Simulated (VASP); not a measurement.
# BaH2 (P6/mmm) in VASP: relaxation of cell and atoms with PBE

Aim: the relaxation of cell and atoms of BaH2 with PBE.

All numbers are computed with VASP 6.6.1; they aren't measurements. Logs are shortened: lines on timing, memory, paths and dates and some standing lists are left out, and cuts for length are marked.

## Step 1: The cell of the first run

It takes space group P6/mmm (No. 191, hexagonal). The conventional cell has a = 3.272 Å, b = 3.272 Å, c = 2.979 Å, α = 90.00°, β = 90.00°, γ = 120.00°. Within 3.3 Å of Ba (site symmetry 6/mmm) lie 12 H at 2.41 Å and 8 Ba at 2.98 to 3.27 Å. Within 2.5 Å of H (site symmetry -6m2) lie 3 H at 1.89 Å and 6 Ba at 2.41 Å.

## Step 2: Relaxation of cell and atoms, PBE, target pressure 45 GPa, at which the enthalpy is minimised

Contents of INCAR:

```
SYSTEM = BaH2
ALGO = Normal
EDIFF = 1E-7
EDIFFG = -0.002
ENCUT = 500
GGA = PE
GGA_COMPAT = .False.
IBRION = 2
ISIF = 3
ISMEAR = 0
LASPH = .True.
LCHARG = .False.
LREAL = .False.
LWAVE = .False.
NELM = 120
NELMIN = 4
NSW = 100
PREC = Accurate
PSTRESS = 450.0
SIGMA = 0.1
```

Contents of KPOINTS:

```
k-points
0
Gamma
  15 15 14
  0 0 0
```

Contents of POSCAR:

```
BaH2
1.0
    3.2715852130      0.0000000000      0.0000000000
   -1.6357926065      2.8332759051      0.0000000000
    0.0000000000      0.0000000000      2.9786665862
Ba H
1 2
Direct
    0.0000000000      0.0000000000      0.0000000000
    0.3333333333      0.6666666667      0.5000000000
    0.6666666667      0.3333333333      0.5000000000
```

Potentials or basis: VASP PAW PBE potentials, release 64 (Ba_sv, H).

The run is started by

```console
> cat potpaw_PBE.64/Ba_sv/POTCAR potpaw_PBE.64/H/POTCAR > POTCAR
> mpirun -np 1 vasp_std > vasp.out
```

OUTCAR:

```text
SYSTEM = BaH2
   EDIFF = 1E-7
   EDIFFG = -0.002
   ENCUT = 500
   GGA = PE
   IBRION = 2
   ISIF = 3
   ISMEAR = 0
   LASPH = .True.
   LREAL = .False.
   NELM = 120
   NELMIN = 4
   NSW = 100
   PREC = Accurate
   PSTRESS = 450.0

 ion  position               nearest neighbor table
   1  0.000  0.000  0.000-   2 2.41   3 2.41   2 2.41   3 2.41   2 2.41   2 2.41   3 2.41   3 2.41
                             3 2.41   3 2.41   2 2.41   2 2.41
   2  0.333  0.667  0.500-   1 2.41   1 2.41   1 2.41   1 2.41   1 2.41   1 2.41
   3  0.667  0.333  0.500-   1 2.41   1 2.41   1 2.41   1 2.41   1 2.41   1 2.41

  LATTYP: Found a hexagonal cell.
 ALAT       =     3.2715852130
 C/A-ratio  =     0.9104658422

  Lattice vectors:

 A1 = (   3.2715852130,   0.0000000000,   0.0000000000)
 A2 = (  -1.6357926065,   2.8332759051,   0.0000000000)
 A3 = (   0.0000000000,   0.0000000000,   2.9786665862)

Analysis of symmetry for initial positions (statically):
=====================================================================
 Subroutine PRICEL returns:
 Original cell was already a primitive cell.

 Routine SETGRP: Setting up the symmetry group for a
 hexagonal supercell.

 Subroutine GETGRP returns: Found 24 space group operations
 (whereof 24 operations were pure point group operations)
 out of a pool of 24 trial point group operations.

The static configuration has the point symmetry D_6h.

Analysis of symmetry for dynamics (positions and initial velocities):
=====================================================================
 Subroutine PRICEL returns:
 Original cell was already a primitive cell.

 Routine SETGRP: Setting up the symmetry group for a
 hexagonal supercell.

 Subroutine GETGRP returns: Found 24 space group operations
 (whereof 24 operations were pure point group operations)
 out of a pool of 24 trial point group operations.

The dynamic configuration has the point symmetry D_6h.

 Subroutine INISYM returns: Found 24 space group operations
 (whereof 24 operations are pure point group operations),
 and found     1 'primitive' translations

----------------------------------------------------------------------------------------

                                     Primitive cell

  volume of cell :      27.6102

  direct lattice vectors                    reciprocal lattice vectors
     3.271585213  0.000000000  0.000000000     0.305662220  0.176474165  0.000000000
    -1.635792606  2.833275905  0.000000000     0.000000000  0.352948330  0.000000000
     0.000000000  0.000000000  2.978666586     0.000000000  0.000000000  0.335720689

  length of vectors
     3.271585213  3.271585213  2.978666586     0.352948330  0.352948330  0.335720689

  position of ions in fractional coordinates (direct lattice)
     0.000000000  0.000000000  0.000000000
     0.333333333  0.666666667  0.500000000
     0.666666667  0.333333333  0.500000000

  ion indices of the primitive-cell ions
   primitive index   ion index
                 1           1
                 2           2
                 3           3

----------------------------------------------------------------------------------------

 KPOINTS: k-points

Automatic generation of k-mesh.
 Grid dimensions read from file:
 generate k-points for:   15   15   14

 Generating k-lattice:

  Cartesian coordinates                     Fractional coordinates (reciprocal lattice)
     0.020377481  0.011764944  0.000000000     0.066666667 -0.000000000  0.000000000
     0.000000000  0.023529889  0.000000000     0.000000000  0.066666667  0.000000000
     0.000000000  0.000000000  0.023980049     0.000000000  0.000000000  0.071428571

  Length of vectors
     0.023529889  0.023529889  0.023980049

  Shift w.r.t. Gamma in fractional coordinates (k-lattice)
     0.000000000  0.000000000  0.000000000

 Subroutine IBZKPT returns following result:
 ===========================================

 Found    216 irreducible k-points:

 Following reciprocal coordinates:
            Coordinates               Weight
  0.000000  0.000000  0.000000      1.000000
  0.066667 -0.000000  0.000000      6.000000
  0.133333 -0.000000  0.000000      6.000000
  0.200000  0.000000  0.000000      6.000000
  0.266667 -0.000000  0.000000      6.000000
  0.333333  0.000000  0.000000      6.000000
[... 16 lines left out ...]
  0.333333  0.200000  0.000000     12.000000
  0.400000  0.200000  0.000000      6.000000
 [... further k-points ...]
   k-points           NKPTS =    216   k-points in BZ     NKDIM =    216   number of bands    NBANDS=     10
   number of dos      NEDOS =    301   number of ions     NIONS =      3
   total plane-waves  NPLWV =  13824
   dimension x,y,z NGX =    24 NGY =   24 NGZ =   24
   dimension x,y,z NGXF=    48 NGYF=   48 NGZF=   48
   ions per type =               1   2
   NGX,Y,Z   is equivalent  to a cutoff of  12.20, 12.20, 13.39 a.u.
   NGXF,Y,Z  is equivalent  to a cutoff of  24.39, 24.39, 26.79 a.u.
 SYSTEM =  BaH2
   PREC   = accura    normal or accurate (medium, high low for compatibility)
   ISTART =      0    job   : 0-new  1-cont  2-samecut
   ICHARG =      2    charge: 1-file 2-atom 10-const
   ISPIN  =      1    spin polarized calculation?
   LNONCOLLINEAR =      F non collinear calculations
   LSORBIT =      F    spin-orbit coupling
   LASPH  =      T    aspherical Exc in radial PAW
   ENCUT  =  500.0 eV  36.75 Ry    6.06 a.u.   5.96  5.96  5.43*2*pi/ulx,y,z
   NELM   =    120;   NELMIN=  4; NELMDL= -5     # of ELM steps
   EDIFF  = 0.1E-06   stopping-criterion for ELM
   LREAL  =      F    real-space projection
   EDIFFG = -.2E-02   stopping-criterion for IOM
   NSW    =    100    number of steps for IOM
   IBRION =      2    ionic relax: 0-MD 1-quasi-New 2-CG
   NFREE  =      1    steps in history (QN), initial steepest desc. (CG)
   ISIF   =      3    stress and relaxation
   ISYM   =      2    0-nonsym 1-usesym 2-fastsym
   POTIM  = 0.5000    time-step for ionic-motion
   TEBEG  =    0.0;   TEEND  =   0.0 temperature during run
   PSTRESS=  450.0 pullay stress
   NELECT =      12.0000    total number of electrons
   NUPDOWN=      -1.0000    fix difference up-down
   EMIN   =  10.00;   EMAX   =-10.00  energy-range for DOS
   EFERMI =   0.00;   METHOD = LEGACY
   ISMEAR =     0;   SIGMA  =   0.10  broadening in eV -4-tet -1-fermi 0-gaus
   EFERMI_NEDOS =   21; number of points for ismear=-14 and -15
   IALGO  =     38    algorithm
   IMIX   =      4    mixing-type and parameters
     AMIX     =   0.40;   BMIX     =  1.00
     AMIX_MAG =   1.60;   BMIX_MAG =  1.00
  volume/ion in A,a.u.               =       9.20        62.11
  Fermi-wavevector in a.u.,A,eV,Ry     =   1.240068  2.343389 20.922620  1.537769
  Thomas-Fermi vector in A             =   2.374525
   LORBIT       =      0    0 simple, 1 ext, 2 COOP (PROOUT), +10 PAW based schemes
   GGA     = PE    functional components
   LHFCALC =     F    Hartree Fock is set to
   AEXX    =    0.0000 exact exchange contribution
   IVDW    =     0    specifies the selected vdW correction
   LEPSILON=     F    determine dielectric tensor
   LRPA    =     F    only Hartree local field effects (RPA)
 conjugate gradient relaxation of ions
 non-spin polarized calculation
 Gauss-broadening in eV      SIGMA  =   0.10
  energy-cutoff  :      500.00
  volume of cell :       27.61
 maximum number of plane-waves:       723
 NGX is ok and might be reduce to    24
   NGX = 11   NGY = 11   NGZ = 11

--------------------------------------- Ionic step        1  -------------------------------------------

 number of electron      12.0000001 magnetization

 Free energy of the ion-electron system (eV)
  ---------------------------------------------------
  ext. energy  EPLUGINS =         0.00000000
  ---------------------------------------------------
  free energy    TOTEN  =        -7.14414342 eV

  energy without entropy =       -7.14235016  energy(sigma->0) =       -7.14324679

------------------------ aborting loop because EDIFF is reached ----------------------------------------

  FORCE on cell =-STRESS in cart. coord.  units (eV):
  Direction    XX          YY          ZZ          XY          YZ          ZX
  --------------------------------------------------------------------------------------
  -------------------------------------------------------------------------------------
  Total        9.2779398      9.2779398      9.3229092      0.0000000      0.0000000      0.0000000
  in kB      538.3852276    538.3852276    540.9947354      0.0000000      0.0000000      0.0000000
  external PRESSURE =      89.2550636 kB  Pullay stress =     450.0000000 kB
[... 141 lines left out ...]
  enthalpy is  TOTEN    =         0.5764057998 eV   P V=        8.1085883353

--------------------------------------- Ionic step        5  -------------------------------------------

 number of electron      11.9999998 magnetization

 Free energy of the ion-electron system (eV)
  ---------------------------------------------------
  ext. energy  EPLUGINS =         0.00000000
  ---------------------------------------------------
  free energy    TOTEN  =        -7.54070575 eV

  energy without entropy =       -7.53916947  energy(sigma->0) =       -7.53993761

 E-fermi :   6.2267     XC(G=0): -11.2849

 val. band max:        6.2247281003   @ k =   0.1333   0.0667   0.5000
 cond. band min:       6.2381476825   @ k =   0.2000   0.0000   0.0000
 fundamental gap:      0.0134195822
 Fermi energy:         6.2266674977

 k-point     1 :       0.0000    0.0000    0.0000
  band No.  band energies     occupation
      1     -23.1338      2.00000
      2      -6.1046      2.00000
      3      -6.1046      2.00000
      4      -5.5522      2.00000
      5      -1.0441      2.00000
      6       5.1256      2.00000
      7       6.5507      0.00000
      8       7.7918      0.00000
      9       7.7918      0.00000
     10      16.4341      0.00000
[... 287 lines left out ...]
 k-point    24 :       0.4000    0.2000    0.0000
  band No.  band energies     occupation
      1     -22.2679      2.00000
      2      -9.9811      2.00000
      3      -8.2793      2.00000
      4      -4.9308      2.00000
      5       2.4411      2.00000
      6       3.9679      2.00000
      7       7.0667      0.00000
      8      10.8780      0.00000
      9      12.5392      0.00000
     10      13.0369      0.00000

 [... further k-points ...]
[... 5 lines left out ...]
  --------------------------------------------------------------------------------------
  -------------------------------------------------------------------------------------
  Total        8.1147343      8.1147343      8.1205944      0.0000000     -0.0000000     -0.0000000
  in kB      449.8842048    449.8842048    450.2090899      0.0000000     -0.0000000     -0.0000000
  external PRESSURE =      -0.0075002 kB  Pullay stress =     450.0000000 kB
[... 18 lines left out ...]
  FREE ENERGIE OF THE ION-ELECTRON SYSTEM (eV)
  ---------------------------------------------------
  free  energy   TOTEN  =        -7.5407057526 eV

  energy  without entropy=       -7.5391694676  energy(sigma->0) =       -7.53993761

  enthalpy is  TOTEN    =         0.5761172019 eV   P V=        8.1168229544

 reached required accuracy - stopping structural energy minimisation
```

Run time: 2 min. Hardware: 1 thread of Intel Xeon (Emerald Rapids), shared host; peak memory 0.2 GiB.

Results:

```yaml
Free_energy: -7.5407 eV
Relaxed_volume: 9.63 Å³/atom
Relaxed_cell: a = 3.334 Å, b = 3.334 Å, c = 3.002 Å, α = 90.00°, β = 90.00°, γ = 120.00°
Space_group_after_relaxing_to_0.1_Å: P6/mmm (No. 191)
Energy_change_on_relaxing_the_run_minimises_the_enthalpy: -132.2 meV/atom
Ionic_steps: 5
Pressure_after_relaxing: 45.0 GPa
Band_gap_on_the_k_mesh: zero (bands 6 and 7 overlap by 1.87 eV)
```

Step by step:
```tsv
step	energy change (eV)	largest force (eV/Å)	pressure (GPa)	volume (Å³)
1	0.0000	0.0000	53.93	27.61
2	-0.6068	0.0000	39.47	29.71
3	-0.3742	0.0000	45.00	28.83
4	-0.3880	0.0000	45.00	28.87
5	-0.3966	0.0000	45.00	28.90
```

Final structure:
```
Ba H
1.0
     3.33412    0.00000    0.00000
    -1.66706    2.88743    0.00000
     0.00000    0.00000    3.00186
Ba H
1 2
Direct
  0.00000 0.00000 0.00000
  0.33333 0.66667 0.50000
  0.66667 0.33333 0.50000
```

Levels at points of the mesh, in eV from the Fermi level:
| k point | band 2 | band 3 | band 4 | band 5 | band 6 | band 7 | band 8 | band 9 | band 10 |
| --- | --- | --- | --- | --- | --- | --- | --- | --- | --- |
| (0.00, 0.00, 0.00) | -12.33 | -12.33 | -11.78 | -7.27 | -1.10 | 0.32 | 1.57 | 1.57 | 10.21 |
| (0.00, 0.00, 0.50) | -17.30 | -11.67 | -11.67 | -3.55 | 0.22 | 1.85 | 3.52 | 3.52 | 3.62 |

Caveat: the cell is relaxed towards a set pressure, so the run minimises the enthalpy, not the energy; spin-orbit coupling is left out, which moves the levels of the heavy elements.
